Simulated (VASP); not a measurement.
# Si (Fd-3m) in VASP: single point with r2SCAN

Aim: the single point of Si with r2SCAN.

Program: VASP 6.6.1. These are calculated values, not measurements. Logs are shortened: lines on timing, memory, paths and dates and some standing lists are left out, and cuts for length are marked.

### 1 The cell of the first run

It takes space group Fd-3m (No. 227, cubic). The conventional cell has a = 5.470 Å, b = 5.470 Å, c = 5.470 Å, α = 90.00°, β = 90.00°, γ = 90.00°. Within 3.1 Å of Si (site symmetry -43m) lie 4 Si at 2.37 Å.

### 2 Single point, r2SCAN

Input file POSCAR:

```
Si
1.0
    3.8676348181      0.0000000000      0.0000000000
    0.0000000000      3.8676348181      0.0000000000
    0.0000000000      0.0000000000      5.4696615993
Si
4
Direct
    0.0000000000      0.0000000000      0.0000000000
    0.0000000000      0.5000000000      0.2500000000
    0.5000000000      0.5000000000      0.5000000000
    0.5000000000      1.0000000000      0.7500000000
```

Input file INCAR.step1:

```
SYSTEM = Si
ALGO = Normal
EDIFF = 1E-5
ENCUT = 550
GGA = PE
GGA_COMPAT = .False.
ISMEAR = 0
LASPH = .True.
LCHARG = .False.
LREAL = .False.
LWAVE = .True.
NBANDS = 16
NELM = 120
PREC = Accurate
SIGMA = 0.02
```

Input file INCAR.step2:

```
SYSTEM = Si
ALGO = Normal
EDIFF = 1E-6
ENCUT = 550
GGA_COMPAT = .False.
ISIF = 2
ISMEAR = 0
ISTART = 1
LASPH = .True.
LCHARG = .False.
LMIXTAU = .True.
LREAL = .False.
LWAVE = .False.
METAGGA = R2SCAN
NBANDS = 16
NELM = 120
PREC = Accurate
SIGMA = 0.02
```

Input file KPOINTS:

```
k-points
0
Gamma
  8 8 6
  0 0 0
```

Potentials or basis: VASP PAW PBE potentials, release 64 (Si).

Command:

```
cat potpaw_PBE.64/Si/POTCAR > POTCAR
cp INCAR.step1 INCAR
mpirun -np 1 vasp_std > vasp.out
cp INCAR.step2 INCAR
mpirun -np 1 vasp_std > vasp.out
```

OUTCAR:

```text
SYSTEM = Si
   EDIFF = 1E-6
   ENCUT = 550
   ISIF = 2
   ISMEAR = 0
   ISTART = 1
   LASPH = .True.
   LREAL = .False.
   METAGGA = R2SCAN
   NELM = 120
   PREC = Accurate

 ion  position               nearest neighbor table
   1  0.000  0.000  0.000-   2 2.37   4 2.37   2 2.37   4 2.37
   2  0.000  0.500  0.250-   1 2.37   3 2.37   1 2.37   3 2.37
   3  0.500  0.500  0.500-   2 2.37   4 2.37   4 2.37   2 2.37
   4  0.500  0.000  0.750-   1 2.37   3 2.37   3 2.37   1 2.37

  LATTYP: Found a simple tetragonal cell.
 ALAT       =     3.8676348181
 C/A-ratio  =     1.4142135586

  Lattice vectors:

 A1 = (   3.8676348181,   0.0000000000,   0.0000000000)
 A2 = (   0.0000000000,   3.8676348181,   0.0000000000)
 A3 = (   0.0000000000,   0.0000000000,   5.4696615993)

Analysis of symmetry for initial positions (statically):
=====================================================================
 Subroutine PRICEL returns following result:

  LATTYP: Found a face centered cubic cell.
 ALAT       =     5.4696616067

  Lattice vectors:

 A1 = (  -1.9338174090,  -1.9338174090,  -2.7348307997)
 A2 = (   1.9338174091,  -1.9338174091,  -2.7348307996)
 A3 = (   0.0000000000,  -3.8676348181,   0.0000000000)

   2 primitive cells build up your supercell.

 Routine SETGRP: Setting up the symmetry group for a
 simple tetragonal supercell.

 Subroutine GETGRP returns: Found 16 space group operations
 (whereof  8 operations were pure point group operations)
 out of a pool of 16 trial point group operations.

The static configuration has the point symmetry D_2d.
 The point group associated with its full space group is D_4h.

Analysis of symmetry for dynamics (positions and initial velocities):
=====================================================================
 Subroutine PRICEL returns following result:

  LATTYP: Found a face centered cubic cell.
 ALAT       =     5.4696616067

  Lattice vectors:

 A1 = (  -1.9338174090,  -1.9338174090,  -2.7348307997)
 A2 = (   1.9338174091,  -1.9338174091,  -2.7348307996)
 A3 = (   0.0000000000,  -3.8676348181,   0.0000000000)

   2 primitive cells build up your supercell.

 Routine SETGRP: Setting up the symmetry group for a
 simple tetragonal supercell.

 Subroutine GETGRP returns: Found 16 space group operations
 (whereof  8 operations were pure point group operations)
 out of a pool of 16 trial point group operations.

The dynamic configuration has the point symmetry D_2d.
 The point group associated with its full space group is D_4h.

 Subroutine INISYM returns: Found 16 space group operations
 (whereof  8 operations are pure point group operations),
 and found     2 'primitive' translations

----------------------------------------------------------------------------------------

                                     Primitive cell

  volume of cell :      40.9092

  direct lattice vectors                    reciprocal lattice vectors
    -1.933817409 -1.933817409 -2.734830800    -0.258555951  0.000000000 -0.182826667
     1.933817409 -1.933817409 -2.734830800     0.258555951  0.000000000 -0.182826667
     0.000000000 -3.867634818  0.000000000    -0.000000000 -0.258555951  0.182826667

  length of vectors
     3.867634813  3.867634813  3.867634818     0.316665076  0.316665076  0.316665076

  position of ions in fractional coordinates (direct lattice)
     0.000000000  0.000000000  0.000000000
     0.750000000  0.750000000  0.750000000

  ion indices of the primitive-cell ions
   primitive index   ion index
                 1           1
                 2           2

----------------------------------------------------------------------------------------

 KPOINTS: k-points

Automatic generation of k-mesh.
 Grid dimensions read from file:
 generate k-points for:    8    8    6

 Generating k-lattice:

  Cartesian coordinates                     Fractional coordinates (reciprocal lattice)
     0.032319494  0.000000000  0.000000000     0.125000000  0.000000000  0.000000000
     0.000000000  0.032319494  0.000000000     0.000000000  0.125000000  0.000000000
     0.000000000  0.000000000  0.030471111     0.000000000  0.000000000  0.166666667

  Length of vectors
     0.032319494  0.032319494  0.030471111

  Shift w.r.t. Gamma in fractional coordinates (k-lattice)
     0.000000000  0.000000000  0.000000000

 Subroutine IBZKPT returns following result:
 ===========================================

 Found     60 irreducible k-points:

 Following reciprocal coordinates:
            Coordinates               Weight
  0.000000  0.000000  0.000000      1.000000
  0.125000  0.000000  0.000000      4.000000
  0.250000  0.000000  0.000000      4.000000
  0.375000  0.000000  0.000000      4.000000
  0.500000  0.000000  0.000000      2.000000
  0.125000  0.125000  0.000000      4.000000
[... 16 lines left out ...]
  0.375000  0.125000  0.166667     16.000000
  0.500000  0.125000  0.166667      8.000000
 [... further k-points ...]
   k-points           NKPTS =     60   k-points in BZ     NKDIM =     60   number of bands    NBANDS=     16
   number of dos      NEDOS =    301   number of ions     NIONS =      4
   total plane-waves  NPLWV =  37800
   dimension x,y,z NGX =    30 NGY =   30 NGZ =   42
   dimension x,y,z NGXF=    60 NGYF=   60 NGZF=   84
   ions per type =               4
   NGX,Y,Z   is equivalent  to a cutoff of  12.90, 12.90, 12.77 a.u.
   NGXF,Y,Z  is equivalent  to a cutoff of  25.79, 25.79, 25.53 a.u.
 SYSTEM =  Si
   PREC   = accura    normal or accurate (medium, high low for compatibility)
   ISTART =      1    job   : 0-new  1-cont  2-samecut
   ICHARG =      0    charge: 1-file 2-atom 10-const
   ISPIN  =      1    spin polarized calculation?
   LNONCOLLINEAR =      F non collinear calculations
   LSORBIT =      F    spin-orbit coupling
   LASPH  =      T    aspherical Exc in radial PAW
   ENCUT  =  550.0 eV  40.42 Ry    6.36 a.u.   7.40  7.40 10.46*2*pi/ulx,y,z
   NELM   =    120;   NELMIN=  2; NELMDL=  0     # of ELM steps
   EDIFF  = 0.1E-05   stopping-criterion for ELM
   LREAL  =      F    real-space projection
   EDIFFG = 0.1E-04   stopping-criterion for IOM
   NSW    =      0    number of steps for IOM
   IBRION =     -1    ionic relax: 0-MD 1-quasi-New 2-CG
   NFREE  =      0    steps in history (QN), initial steepest desc. (CG)
   ISIF   =      2    stress and relaxation
   ISYM   =      2    0-nonsym 1-usesym 2-fastsym
   POTIM  = 0.5000    time-step for ionic-motion
   TEBEG  =    0.0;   TEEND  =   0.0 temperature during run
   PSTRESS=    0.0 pullay stress
   NELECT =      16.0000    total number of electrons
   NUPDOWN=      -1.0000    fix difference up-down
   EMIN   =  10.00;   EMAX   =-10.00  energy-range for DOS
   EFERMI =   0.00;   METHOD = LEGACY
   ISMEAR =     0;   SIGMA  =   0.02  broadening in eV -4-tet -1-fermi 0-gaus
   EFERMI_NEDOS =   21; number of points for ismear=-14 and -15
   IALGO  =     38    algorithm
   IMIX   =      4    mixing-type and parameters
     AMIX     =   0.40;   BMIX     =  1.00
     AMIX_MAG =   1.60;   BMIX_MAG =  1.00
  volume/ion in A,a.u.               =      20.45       138.03
  Fermi-wavevector in a.u.,A,eV,Ry     =   0.950235  1.795684 12.285334  0.902947
  Thomas-Fermi vector in A             =   2.078593
   LORBIT       =      0    0 simple, 1 ext, 2 COOP (PROOUT), +10 PAW based schemes
   METAGGA = R2SCAN    functional components
   LHFCALC =     F    Hartree Fock is set to
   AEXX    =    0.0000 exact exchange contribution
   IVDW    =     0    specifies the selected vdW correction
   LEPSILON=     F    determine dielectric tensor
   LRPA    =     F    only Hartree local field effects (RPA)
 non-spin polarized calculation
 Gauss-broadening in eV      SIGMA  =   0.02
  energy-cutoff  :      550.00
  volume of cell :       81.82
 maximum number of plane-waves:      2432
 NGX is ok and might be reduce to    30

 number of electron      15.9999998 magnetization

 Free energy of the ion-electron system (eV)
  ---------------------------------------------------
  ext. energy  EPLUGINS =         0.00000000
  ---------------------------------------------------
  free energy    TOTEN  =       -35.09186376 eV

  energy without entropy =      -35.09186376  energy(sigma->0) =      -35.09186376

 E-fermi :   5.6182     XC(G=0):  -9.7697

 val. band max:        5.5217411902   @ k =   0.0000   0.0000   0.0000
 cond. band min:       6.3305036146   @ k =   0.0000   0.0000   0.1667
 fundamental gap:      0.8087624244
 Fermi energy:         5.6182150683

 k-point     1 :       0.0000    0.0000    0.0000
  band No.  band energies     occupation
      1      -6.8532      2.00000
      2      -2.5650      2.00000
      3      -2.5650      2.00000
      4       2.5683      2.00000
      5       2.5683      2.00000
      6       5.5216      2.00000
[... 8 lines left out ...]
     15      13.6379      0.00000
     16      13.6382      0.00000

 k-point     2 :       0.1250    0.0000    0.0000
  band No.  band energies     occupation
      1      -6.7122      2.00000
      2      -2.6410      2.00000
      3      -2.4111      2.00000
      4       1.9052      2.00000
      5       2.6810      2.00000
      6       4.4592      2.00000
[... 8 lines left out ...]
     15      13.0446      0.00000
     16      13.5206      0.00000

 k-point     3 :       0.2500    0.0000    0.0000
  band No.  band energies     occupation
      1      -6.2948      2.00000
      2      -3.0043      2.00000
      3      -1.9510      2.00000
      4       1.1330      2.00000
      5       2.7699      2.00000
      6       3.0093      2.00000
[... 8 lines left out ...]
     15      12.2630      0.00000
     16      13.4166      0.00000
[... 362 lines left out ...]
 k-point    23 :       0.3750    0.1250    0.1667
  band No.  band energies     occupation
      1      -5.3748      2.00000
      2      -3.7466      2.00000
      3      -1.4177      2.00000
      4       0.5260      2.00000
      5       1.6245      2.00000
      6       3.0588      2.00000
[... 8 lines left out ...]
     15      12.3312      0.00000
     16      12.6115      0.00000

 k-point    24 :       0.5000    0.1250    0.1667
  band No.  band energies     occupation
      1      -4.5379      2.00000
      2      -4.5379      2.00000
      3      -0.6691      2.00000
      4      -0.6691      2.00000
      5       2.3267      2.00000
      6       2.3267      2.00000
[... 8 lines left out ...]
     15      11.4875      0.00000
     16      11.4875      0.00000

 [... further k-points ...]

------------------------ aborting loop because EDIFF is reached ----------------------------------------

  FORCE on cell =-STRESS in cart. coord.  units (eV):
  Direction    XX          YY          ZZ          XY          YZ          ZX
  --------------------------------------------------------------------------------------
  -------------------------------------------------------------------------------------
  Total       -0.7816454     -0.7816454     -0.8033847      0.0000000      0.0000000      0.0000000
  in kB      -15.3062553    -15.3062553    -15.7319565      0.0000000      0.0000000      0.0000000
  external PRESSURE =     -15.4481557 kB  Pullay stress =       0.0000000 kB

 VOLUME and BASIS-vectors are now :
 -----------------------------------------------------------------------------
  energy-cutoff  :      550.00
  volume of cell :       81.82
      direct lattice vectors                 reciprocal lattice vectors
     3.867634818  0.000000000  0.000000000     0.258555951  0.000000000  0.000000000
     0.000000000  3.867634818  0.000000000     0.000000000  0.258555951  0.000000000
     0.000000000  0.000000000  5.469661599     0.000000000  0.000000000  0.182826667

 POSITION                                       TOTAL-FORCE (eV/Angst)
 -----------------------------------------------------------------------------------
      0.00000      0.00000      0.00000        -0.000000      0.000000     -0.000000
      0.00000      1.93382      1.36742        -0.000000     -0.000000      0.000000
      1.93382      1.93382      2.73483         0.000000      0.000000     -0.000000
      1.93382      0.00000      4.10225        -0.000000     -0.000000      0.000000
 -----------------------------------------------------------------------------------
    total drift:                               -0.000000     -0.000000      0.000000

  FREE ENERGIE OF THE ION-ELECTRON SYSTEM (eV)
  ---------------------------------------------------
  free  energy   TOTEN  =       -35.0918637612 eV

  energy  without entropy=      -35.0918637612  energy(sigma->0) =      -35.09186376
```

It took 2.9 min on 1 thread of Intel Xeon (Emerald Rapids), shared host; peak memory 0.22 GiB.

Results:

* Free energy: -35.0919 eV
* Pressure: -1.5 GPa
* Band gap on the k mesh: 0.81 eV

Caveat: the PAW data sets were made with another functional, which shifts forces and pressure a little. A k mesh can miss the band edges.
